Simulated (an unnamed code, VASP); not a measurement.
**Sb: VASP beside the unnamed code**

```
CELL_PARAMETERS angstrom
0.00000 3.24481 3.24481
3.24481 0.00000 3.24481
3.24481 3.24481 0.00000
ATOMIC_POSITIONS crystal
Sb 0.50000 0.50000 0.50000
Sb 0.75000 0.75000 0.75000
```

Alike in both runs: task relaxation of cell and atoms; functional PBEsol; k mesh 4 × 4 × 4; occupations gaussian, width 0.1 eV; no spin polarisation.

|  | VASP | unnamed code |
| --- | --- | --- |
| version | VASP 6.6.1 | unnamed code |
| potentials or method | VASP PAW PBE potentials, release 64 (Sb), cutoff 600 eV | scalar-relativistic, plane waves, PAW |
| valence electrons in the cell | 10 | 30 |

VASP gave:

```
gap on the k mesh at the Fermi level, each at its own relaxed structure (eV) : none
relaxed volume (Å³/atom)                                                     : 39.49
relaxed cell length with the largest relative difference (Å)                 : 4.816
```

Q: Estimate the unnamed code's values.

A: gap on the k mesh at the Fermi level, each at its own relaxed structure (eV): none; relaxed volume (Å³/atom): 39.41; relaxed cell length with the largest relative difference (Å): 4.813.

VASP's potentials were made for PBE, not for PBEsol. A gap of «none» marks a metal or a gap that the smearing closes. VASP's potentials hold 10 valence electrons a cell and the unnamed code's 30, so a difference there can come from the potentials and not from the codes.

The k mesh is coarse, so the values compare programs but aren't converged. Spin-orbit coupling is off throughout. Noted on VASP's run: the volume moved by over 15 %.
